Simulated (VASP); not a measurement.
# MgH20Cl2O10 in VASP: a series of runs

Runs on MgH20Cl2O10. Level: PBE+D3(BJ). Tasks: single point.

Program: VASP 6.6.1. These are calculated values, not measurements. Logs are shortened: lines on timing, memory, paths and dates and some standing lists are left out, and cuts for length are marked.

### Step 1. The cell of the first run

The cell holds a disordered packing, 33 atoms: a = 7.807 Å, b = 7.807 Å, c = 7.807 Å, α = 90.00°, β = 90.00°, γ = 90.00°.

### Step 2. Single point, PBE+D3(BJ)

Input file INCAR:

```
PREC = Accurate ; ENCUT = 520
EDIFF = 1E-6 ; ISMEAR = -1
SIGMA = 0.02 ; LREAL = Auto
LASPH = T ; NELM = 120
ALGO = Normal ; ISIF = 2
LWAVE = F ; LCHARG = F
GGA = PE ; IVDW = 12
NBANDS = 70 ; GGA_COMPAT = F
```

Input file KPOINTS:

```
Automatic mesh
0
Gamma
  1 1 1
```

Input file POSCAR:

```
MgH20Cl2O10
1.0
    7.8068320000      0.0000000000      0.0000000000
    0.0000000000      7.8068320000      0.0000000000
    0.0000000000      0.0000000000      7.8068320000
O H Mg Cl
10 20 1 2
Direct
    0.7271963839      0.9725840136      0.6181380616
    0.7321791989      0.2648577554      1.0239877072
    0.2405072890      0.2265195408      0.5127560065
    0.6061869911      0.5945433436      0.0483422725
    0.6655708743      0.6151534963      0.5256421555
    0.1555304380      0.6259645398      1.0311609114
    0.3640273033      0.2312461700      0.0642129868
    0.4335177188      0.8343845493      0.2400205359
    0.1723234213      0.9247541128      0.8862621868
    0.3498858436      0.5197754992      0.3996755662
    0.8300934361      1.0422281407      0.6172798390
    0.6269508554      1.0487736895      0.6071220695
    0.7874256805      0.1879379497      1.1103351526
    0.8078693124      0.2684187389      0.9220129241
    0.1424265310      0.2525352153      0.5814778645
    0.1885143679      0.1376102368      0.4324929754
    0.6549263517      0.4779019198      0.0577058658
    0.6453321911      0.6336629250     -0.0646613120
    0.7083411043      0.7331911331      0.5374010866
    0.7556714427      0.5386179695      0.5731262054
    0.1615636150      0.7384941805      0.9564955413
    0.0899980940      0.5336095359      0.9614399285
    0.3457740605      0.3417263238      0.1157191547
    0.4680771919      0.2423390179     -0.0082491848
    0.4669371648      0.9552146120      0.2280182281
    0.5221964556      0.7712091153      0.1795094348
    0.2823680592      0.9447494195      0.8279670934
    0.1563630420      1.0244104139      0.9550865191
    0.4765313254      0.5485451717      0.4411520576
    0.3031319234      0.4142269233      0.4517581523
    0.2201148942      0.7027690618      0.2685980690
    1.0304435909     -0.0689396160      0.2946649806
    0.9329008233      0.3717000699      0.7034991915
```

Potentials or basis: VASP PAW PBE potentials, release 64 (O, H, Mg, Cl).

On the command line:

```
$ cat potpaw_PBE.64/O/POTCAR potpaw_PBE.64/H/POTCAR potpaw_PBE.64/Mg/POTCAR potpaw_PBE.64/Cl/POTCAR > POTCAR
$ mpirun -np 1 vasp_gam > vasp.out
```

OUTCAR:

```text
PREC = Accurate
   ENCUT = 520
   EDIFF = 1E-6
   ISMEAR = -1
   LREAL = Auto
   LASPH = T
   NELM = 120
   ISIF = 2
   GGA = PE
   IVDW = 12
 IVDW          = 12

 ion  position               nearest neighbor table
   1  0.727  0.973  0.618-  11 0.97  12 0.99
   2  0.732  0.265  0.024-  14 0.99  13 1.00
   3  0.241  0.227  0.513-  15 0.96  16 1.02
   4  0.606  0.595  0.048-  18 0.98  17 0.99
   5  0.666  0.615  0.526-  19 0.98  20 0.99
   6  0.156  0.626  0.031-  22 1.04  21 1.06  31 2.01
   7  0.364  0.231  0.064-  23 0.96  24 0.99
   8  0.434  0.834  0.240-  26 0.97  25 0.98  31 1.97
   9  0.172  0.925  0.886-  28 0.95  27 0.98
  10  0.350  0.520  0.400-  30 0.99  29 1.06  31 2.03
  11  0.830  0.042  0.617-   1 0.97
  12  0.627  0.049  0.607-   1 0.99
  13  0.787  0.188  0.110-   2 1.00
  14  0.808  0.268  0.922-   2 0.99
  15  0.142  0.253  0.581-   3 0.96
  16  0.189  0.138  0.432-   3 1.02
[... 12 lines left out ...]
  29  0.477  0.549  0.441-  10 1.06
  30  0.303  0.414  0.452-  10 0.99
  31  0.220  0.703  0.269-   8 1.97   6 2.01  10 2.03  32 2.33
  32  0.030  0.931  0.295-  31 2.33
  33  0.933  0.372  0.703-

  LATTYP: Found a simple cubic cell.
 ALAT       =     7.8068320000

  Lattice vectors:

 A1 = (   7.8068320000,   0.0000000000,   0.0000000000)
 A2 = (   0.0000000000,   7.8068320000,   0.0000000000)
 A3 = (   0.0000000000,   0.0000000000,   7.8068320000)

Analysis of symmetry for initial positions (statically):
=====================================================================
 Subroutine PRICEL returns:
 Original cell was already a primitive cell.

 Routine SETGRP: Setting up the symmetry group for a
 simple cubic supercell.

 Subroutine GETGRP returns: Found  1 space group operations
 (whereof  1 operations were pure point group operations)
 out of a pool of 48 trial point group operations.

The static configuration has the point symmetry C_1 .

Analysis of symmetry for dynamics (positions and initial velocities):
=====================================================================
 Subroutine PRICEL returns:
 Original cell was already a primitive cell.

 Routine SETGRP: Setting up the symmetry group for a
 simple cubic supercell.

 Subroutine GETGRP returns: Found  1 space group operations
 (whereof  1 operations were pure point group operations)
 out of a pool of 48 trial point group operations.

The dynamic configuration has the point symmetry C_1 .

 Subroutine INISYM returns: Found  1 space group operations
 (whereof  1 operations are pure point group operations),
 and found     1 'primitive' translations

----------------------------------------------------------------------------------------

                                     Primitive cell

  volume of cell :     475.8001

  direct lattice vectors                    reciprocal lattice vectors
     7.806832000  0.000000000  0.000000000     0.128092932  0.000000000  0.000000000
     0.000000000  7.806832000  0.000000000     0.000000000  0.128092932  0.000000000
     0.000000000  0.000000000  7.806832000     0.000000000  0.000000000  0.128092932

  length of vectors
     7.806832000  7.806832000  7.806832000     0.128092932  0.128092932  0.128092932

  position of ions in fractional coordinates (direct lattice)
     0.727196384  0.972584014  0.618138062
     0.732179199  0.264857755  0.023987707
     0.240507289  0.226519541  0.512756006
     0.606186991  0.594543344  0.048342273
     0.665570874  0.615153496  0.525642156
     0.155530438  0.625964540  0.031160911
[... 25 lines left out ...]
     0.030443591  0.931060384  0.294664981
     0.932900823  0.371700070  0.703499192

  ion indices of the primitive-cell ions
   primitive index   ion index
                 1           1
                 2           2
                 3           3
                 4           4
                 5           5
                 6           6
[... 25 lines left out ...]
                32          32
                33          33

----------------------------------------------------------------------------------------

 KPOINTS: Automatic mesh

Automatic generation of k-mesh.
 Grid dimensions read from file:
 generate k-points for:    1    1    1

 Generating k-lattice:

  Cartesian coordinates                     Fractional coordinates (reciprocal lattice)
     0.128092932  0.000000000  0.000000000     1.000000000  0.000000000  0.000000000
     0.000000000  0.128092932  0.000000000     0.000000000  1.000000000  0.000000000
     0.000000000  0.000000000  0.128092932     0.000000000  0.000000000  1.000000000

  Length of vectors
     0.128092932  0.128092932  0.128092932

  Shift w.r.t. Gamma in fractional coordinates (k-lattice)
     0.000000000  0.000000000  0.000000000

 Subroutine IBZKPT returns following result:
 ===========================================

 Found      1 irreducible k-points:

 Following reciprocal coordinates:
            Coordinates               Weight
  0.000000  0.000000  0.000000      1.000000
   k-points           NKPTS =      1   k-points in BZ     NKDIM =      1   number of bands    NBANDS=     70
   number of dos      NEDOS =    301   number of ions     NIONS =     33
   total plane-waves  NPLWV = 216000
   dimension x,y,z NGX =    60 NGY =   60 NGZ =   60
   dimension x,y,z NGXF=   120 NGYF=  120 NGZF=  120
   ions per type =              10  20   1   2
   NGX,Y,Z   is equivalent  to a cutoff of  12.78, 12.78, 12.78 a.u.
   NGXF,Y,Z  is equivalent  to a cutoff of  25.55, 25.55, 25.55 a.u.
 SYSTEM =  unknown system
   PREC   = accura    normal or accurate (medium, high low for compatibility)
   ISTART =      0    job   : 0-new  1-cont  2-samecut
   ICHARG =      2    charge: 1-file 2-atom 10-const
   ISPIN  =      1    spin polarized calculation?
   LNONCOLLINEAR =      F non collinear calculations
   LSORBIT =      F    spin-orbit coupling
   LASPH  =      T    aspherical Exc in radial PAW
   ENCUT  =  520.0 eV  38.22 Ry    6.18 a.u.  14.52 14.52 14.52*2*pi/ulx,y,z
   NELM   =    120;   NELMIN=  2; NELMDL= -5     # of ELM steps
   EDIFF  = 0.1E-05   stopping-criterion for ELM
   LREAL  =      T    real-space projection
   EDIFFG = 0.1E-04   stopping-criterion for IOM
   NSW    =      0    number of steps for IOM
   IBRION =     -1    ionic relax: 0-MD 1-quasi-New 2-CG
   NFREE  =      0    steps in history (QN), initial steepest desc. (CG)
   ISIF   =      2    stress and relaxation
   ISYM   =      2    0-nonsym 1-usesym 2-fastsym
   POTIM  = 0.5000    time-step for ionic-motion
   TEBEG  =    0.0;   TEEND  =   0.0 temperature during run
   PSTRESS=    0.0 pullay stress
   NELECT =      96.0000    total number of electrons
   NUPDOWN=      -1.0000    fix difference up-down
   EMIN   =  10.00;   EMAX   =-10.00  energy-range for DOS
   EFERMI =   0.00;   METHOD = LEGACY
   ISMEAR =    -1;   SIGMA  =   0.02  broadening in eV -4-tet -1-fermi 0-gaus
   EFERMI_NEDOS =   21; number of points for ismear=-14 and -15
   IALGO  =     38    algorithm
   IMIX   =      4    mixing-type and parameters
     AMIX     =   0.40;   BMIX     =  1.00
     AMIX_MAG =   1.60;   BMIX_MAG =  1.00
  volume/ion in A,a.u.               =      14.42        97.30
  Fermi-wavevector in a.u.,A,eV,Ry     =   0.960190  1.814496 12.544087  0.921964
  Thomas-Fermi vector in A             =   2.089452
   LORBIT       =      0    0 simple, 1 ext, 2 COOP (PROOUT), +10 PAW based schemes
   GGA     = PE    functional components
   LHFCALC =     F    Hartree Fock is set to
   AEXX    =    0.0000 exact exchange contribution
   IVDW    =    12    specifies the selected vdW correction
   LEPSILON=     F    determine dielectric tensor
   LRPA    =     F    only Hartree local field effects (RPA)
 non-spin polarized calculation
  energy-cutoff  :      520.00
  volume of cell :      475.80
 maximum number of plane-waves:      6447
 NGX is ok and might be reduce to    60

 number of electron      96.0000010 magnetization

 Free energy of the ion-electron system (eV)
  ---------------------------------------------------
  ext. energy  EPLUGINS =         0.00000000
  ---------------------------------------------------
  free energy    TOTEN  =      -156.63996009 eV

  energy without entropy =     -156.63996009  energy(sigma->0) =     -156.63996009

 E-fermi :  -2.9488     XC(G=0):  -6.1271

 val. band max:       -3.5386436286   @ k =   0.0000   0.0000   0.0000
 cond. band min:       0.5436890291   @ k =   0.0000   0.0000   0.0000
 fundamental gap:      4.0823326577
 Fermi energy:        -2.9487665256

 k-point     1 :       0.0000    0.0000    0.0000
  band No.  band energies     occupation
      1     -23.5306      2.00000
      2     -23.2740      2.00000
      3     -22.4434      2.00000
      4     -22.4166      2.00000
      5     -22.2115      2.00000
      6     -22.1399      2.00000
[... 52 lines left out ...]
     59       4.8904      0.00000
     60       5.0676      0.00000
 [bands above 60 left out]

------------------------ aborting loop because EDIFF is reached ----------------------------------------

 Edisp (eV)   -1.18128

 E8    (eV) :    -0.2901

  FORCE on cell =-STRESS in cart. coord.  units (eV):
  Direction    XX          YY          ZZ          XY          YZ          ZX
  --------------------------------------------------------------------------------------
  -------------------------------------------------------------------------------------
  Total      -5.26459    -5.56413    -4.08118    -1.29808     0.45748    -5.05615
  in kB     -17.72764   -18.73627   -13.74270    -4.37107     1.54047   -17.02573
  external pressure =      -16.74 kB  Pullay stress =        0.00 kB

 VOLUME and BASIS-vectors are now :
 -----------------------------------------------------------------------------
  energy-cutoff  :      520.00
  volume of cell :      475.80
      direct lattice vectors                 reciprocal lattice vectors
     7.806832000  0.000000000  0.000000000     0.128092932  0.000000000  0.000000000
     0.000000000  7.806832000  0.000000000     0.000000000  0.128092932  0.000000000
     0.000000000  0.000000000  7.806832000     0.000000000  0.000000000  0.128092932

 POSITION                                       TOTAL-FORCE (eV/Angst)
 -----------------------------------------------------------------------------------
      5.67710      7.59280      4.82570        -0.955306     -0.267795     -0.004182
      5.71600      2.06770      0.18727         0.289161     -0.808282      0.882622
      1.87760      1.76840      4.00300         0.535005     -1.593471     -1.645059
      4.73240      4.64150      0.37740         0.076492      0.396780     -0.499909
      5.19600      4.80240      4.10360        -0.001048     -0.175413     -0.031070
      1.21420      4.88680      0.24327        -0.886257     -0.766933     -1.629661
[... 25 lines left out ...]
      0.23767      7.26863      2.30040         0.004050      0.073957      0.279383
      7.28300      2.90180      5.49210         0.010240      0.008733      0.279575
 -----------------------------------------------------------------------------------
    total drift:                               -0.007235      0.003708     -0.001220

  FREE ENERGIE OF THE ION-ELECTRON SYSTEM (eV)
  ---------------------------------------------------
  free  energy   TOTEN  =      -157.8212418438 eV

  energy  without entropy=     -157.8212418438  energy(sigma->0) =     -157.82124184
```

It took 86 s on 1 thread of Intel Xeon 8481C, shared host; peak memory 0.46 GiB.

What came out:

- Free energy: -157.8212 eV
- Pressure: -1.7 GPa
- Largest force: 2.352 eV/Å
- Band gap on the k mesh: 4.08 eV
- Dispersion energy per atom: -0.036 eV

Forces in eV/Å, atoms in the order of the input:
```
O   -0.955 -0.268 -0.004
O    0.289 -0.808  0.883
O    0.535 -1.593 -1.645
O    0.076  0.397 -0.500
O   -0.001 -0.175 -0.031
O   -0.886 -0.767 -1.630
O    0.380 -0.931 -0.708
O    0.380  1.131  0.032
O    0.850 -0.859 -1.304
O    1.394  1.693 -0.290
H   -0.009  0.416 -0.050
H    0.853 -0.187  0.045
H   -0.409  0.715 -0.855
H    0.129  0.119 -0.101
H   -1.244  0.613  1.210
H    0.685  0.802  0.521
H    0.113  0.003  0.149
H   -0.157 -0.136  0.357
H   -0.166  0.011  0.016
H   -0.222  0.099 -0.070
H   -0.284 -0.911  0.730
H    1.087  1.601  1.094
H    0.128  0.533  0.165
H   -0.449  0.148  0.698
H   -0.626 -0.231  0.094
H    0.676 -0.958 -0.395
H   -0.559 -0.029  0.161
H   -0.117  0.924  0.917
H   -1.543 -0.369 -0.199
H    0.091 -0.813  0.209
Mg  -0.056 -0.251 -0.054
Cl   0.004  0.074  0.279
Cl   0.010  0.009  0.280
```

Stress tensor (GPa, compression positive):
```
-1.77 -0.44 -1.70
-0.44 -1.87  0.15
-1.70  0.15 -1.37
```

Caveat: the k points lie up to 0.80 Å⁻¹ apart.

[end of part 1 of 2]
